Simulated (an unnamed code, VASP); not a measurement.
**TePb: VASP beside the unnamed code**

```
Pb Te
1.0
     4.00229    0.00000    0.00000
     0.00000    4.00229    0.00000
     0.00000    0.00000    4.00229
Pb Te
1 1
Direct
  0.00000 0.00000 0.00000
  0.50000 0.50000 0.50000
```

Alike in both runs: task relaxation of cell and atoms; functional RPBE; dispersion D3(BJ); k mesh 7 × 7 × 7; occupations fermi-dirac, width 0.05 eV; no spin polarisation.

|  | VASP | unnamed code |
| --- | --- | --- |
| version | VASP 6.6.1 | unnamed code |
| potentials or method | VASP PAW PBE potentials, release 64 (Pb_d, Te), cutoff 600 eV | all-electron LAPW, scalar-relativistic |

The unnamed code gave:

* relaxed volume (Å³/atom): 22.12
* relaxed cell length with the largest relative difference (Å): 3.537

Question: What did VASP give for the same quantities?

Answer: Relaxed volume (Å³/atom): 22.11; relaxed cell length with the largest relative difference (Å): 3.536.

VASP's potentials were made for PBE, not for RPBE. The unnamed code ran all-electron here, and VASP with PAW potentials.

Spin-orbit coupling is off throughout. Noted on VASP's run: the volume moved by over 15 %. Noted on the unnamed code's run: the volume moved by over 15 %.

Run times:

|  | VASP | unnamed code |
| --- | --- | --- |
| wall time | not given | 23 s |
| run on | 1 core | 1 thread |
| processor | Intel Xeon 6975P-C | Intel Xeon Platinum 8488C (Sapphire Rapids) |
| launch command | `mpirun -np 1 vasp_std > vasp.out` | `dft run input.yaml --threads 1 --pin off --max-ram 3072MiB --backend cpu --events-out ev --progress --plain --runs-dir out` |

Each time is that of a single run on a shared host, so it is rough. The unnamed code's time covers its whole relaxation, of 7 steps. The unnamed code was a development build.
